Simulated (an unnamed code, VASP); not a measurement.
# SiH9C2N in VASP and in the unnamed code

File INCAR:

```
SYSTEM = SiH9C2N
  PREC = Accurate
  ENCUT = 520
  EDIFF = 1E-6
  ISMEAR = 0
  SIGMA = 0.005
  LREAL = .FALSE.
  LASPH = .TRUE.
  NELM = 120
  ALGO = Normal
  ISIF = 2
  LWAVE = .FALSE.
  LCHARG = .FALSE.
  GGA = CA
  NBANDS = 25
  GGA_COMPAT = .FALSE.
  NELMDL = -8
```

Contents of KPOINTS:

```
regular mesh
0
G
  1 1 1
  0 0 0
```

File POSCAR:

```
SiH9C2N
1.0
   14.9492078395      0.0000000000      0.0000000000
    0.0000000000     15.4492078395      0.0000000000
    0.0000000000      0.0000000000     15.9492078395
Si N C H
1 1 2 9
Direct
    0.5534159100      0.4547585600      0.5766532600
    0.5105106400      0.5027623700      0.4873616000
    0.5137211000      0.5961447900      0.4769735700
    0.4379032900      0.4618864600      0.4415193700
    0.6410231500      0.4970135500      0.5955299800
    0.4962302400      0.4624795700      0.6540536400
    0.5647375800      0.3604475000      0.5588771900
    0.5715249000      0.6231409600      0.5104533600
    0.4527573900      0.6288579600      0.5005099000
    0.5207577800      0.6128524000      0.4100388800
    0.4407255000      0.3912892900      0.4490970500
    0.4434822200      0.4764334300      0.3739897200
    0.3710989900      0.4840993500      0.4624829600
```

Input for the unnamed code:

```yaml
crystal:
  lattice:
    - [14.9492078395, 0.0, 0.0]
    - [0.0, 15.4492078395, 0.0]
    - [0.0, 0.0, 15.9492078395]
  atoms:
    - { symbol: Si, position: [0.55341591, 0.45475856, 0.57665326] }
    - { symbol: "N", position: [0.51051064, 0.50276237, 0.4873616] }
    - { symbol: C, position: [0.5137211, 0.59614479, 0.47697357] }
    - { symbol: C, position: [0.43790329, 0.46188646, 0.44151937] }
    - { symbol: H, position: [0.64102315, 0.49701355, 0.59552998] }
    - { symbol: H, position: [0.49623024, 0.46247957, 0.65405364] }
    - { symbol: H, position: [0.56473758, 0.3604475, 0.55887719] }
    - { symbol: H, position: [0.5715249, 0.62314096, 0.51045336] }
    - { symbol: H, position: [0.45275739, 0.62885796, 0.5005099] }
    - { symbol: H, position: [0.52075778, 0.6128524, 0.41003888] }
    - { symbol: H, position: [0.4407255, 0.39128929, 0.44909705] }
    - { symbol: H, position: [0.44348222, 0.47643343, 0.37398972] }
    - { symbol: H, position: [0.37109899, 0.48409935, 0.46248296] }
hamiltonian:
  xc: lda
kpoints:
  mp_grid: { grid: [1, 1, 1] }
scf:
  occupations: { method: gaussian, width: 0.005 }
  max_iter: 140
  lower_state_search: "off"
output:
  forces: true
```

Alike in both runs: task single point; functional LDA; k mesh 1 × 1 × 1; occupations gaussian, width 0.005 eV; no spin polarisation.

```csv
,VASP,unnamed code
version,VASP 6.6.1,unnamed code
potentials or method,"VASP PAW LDA potentials, release 64 (Si, N, C, H)","scalar-relativistic, plane waves, PAW"
plane-wave cutoff (eV),520,420
valence electrons in the cell,26,26
```

```tsv
	VASP	unnamed code	unnamed code less VASP
rms of the force components (eV/Å)	0.179	0.188	+0.0085
```

LDA's correlation is that of Perdew and Zunger in VASP and of Perdew and Wang (1992) in the unnamed code. Atom by atom the forces differ by 0.024 eV/Å (rms over components).

Run times:

- unnamed code: 5.3 s of wall time on 1 NVIDIA H100 GPU, with 2 threads of an AMD EPYC 7R13 (Zen 3).

Each time is that of a single run on a shared host, so it is rough. A time includes anything else that the run computed. The unnamed code was a development build. These times show the scale of the cost.
